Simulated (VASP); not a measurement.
Set up this calculation in VASP 6.6.1, as the native input.

| Quantity | Value |
| --- | --- |
| Task | single point |
| Functional | PBE |
| Potentials or basis | VASP PAW PBE potentials, release 64 (Cd, Se) |
| Cutoff | 500 eV |
| k mesh | 6 × 6 × 4 |
| Occupations | gaussian, width 0.01 eV |
| Spin | no spin polarisation |
| Dipole correction | no |
| Further INCAR settings | ALGO = Normal; EDIFF = 1e-06; NBANDS = 26 |

The structure of CdSe lies in POSCAR:

```
CdSe
1.0
    4.2271045617      0.0000000000      0.0000000000
   -2.1135522809      3.6607806857      0.0000000000
    0.0000000000      0.0000000000      6.9009939589
Cd Se
2 2
Direct
    0.3333333333      0.6666666667      0.0000000000
    0.6666666667      0.3333333333      0.5000000000
    0.3333333333      0.6666666667      0.3850000000
    0.6666666667      0.3333333333      0.8850000000
```

These files were run (other wordings do the same):

INCAR

```
PREC     = Accurate       # precision mode
ENCUT    = 500            # plane-wave cutoff, eV
EDIFF    = 1E-6           # SCF threshold, eV
ISMEAR   = 0              # smearing method
SIGMA    = 0.01           # smearing width, eV
LREAL    = F              # projectors in reciprocal space
LASPH    = T              # aspherical terms in the spheres
NELM     = 120            # most SCF steps
ALGO     = Normal         # electronic algorithm
ISIF     = 2              # what is computed and relaxed
LWAVE    = F              # write WAVECAR
LCHARG   = F              # write CHGCAR
GGA      = PE             # functional
NBANDS   = 26             # bands
GGA_COMPAT= F
```

KPOINTS

```
Automatic mesh
0
Gamma
  6 6 4
```

Potentials or basis: VASP PAW PBE potentials, release 64 (Cd, Se).

Launch:

```bash
$ cat potpaw_PBE.64/Cd/POTCAR potpaw_PBE.64/Se/POTCAR > POTCAR
$ mpirun -np 1 vasp_std > vasp.out
```

It gave:

```yaml
Pressure: 6.8 GPa
Largest_force: 0.350 eV/Å
Band_gap_on_the_k_mesh: 0.81 eV
```

Caveat: the cell stands under pressure.

It took 80 s on 1 thread of Intel Xeon 8481C, on a shared host, peak memory 0.24 GiB.
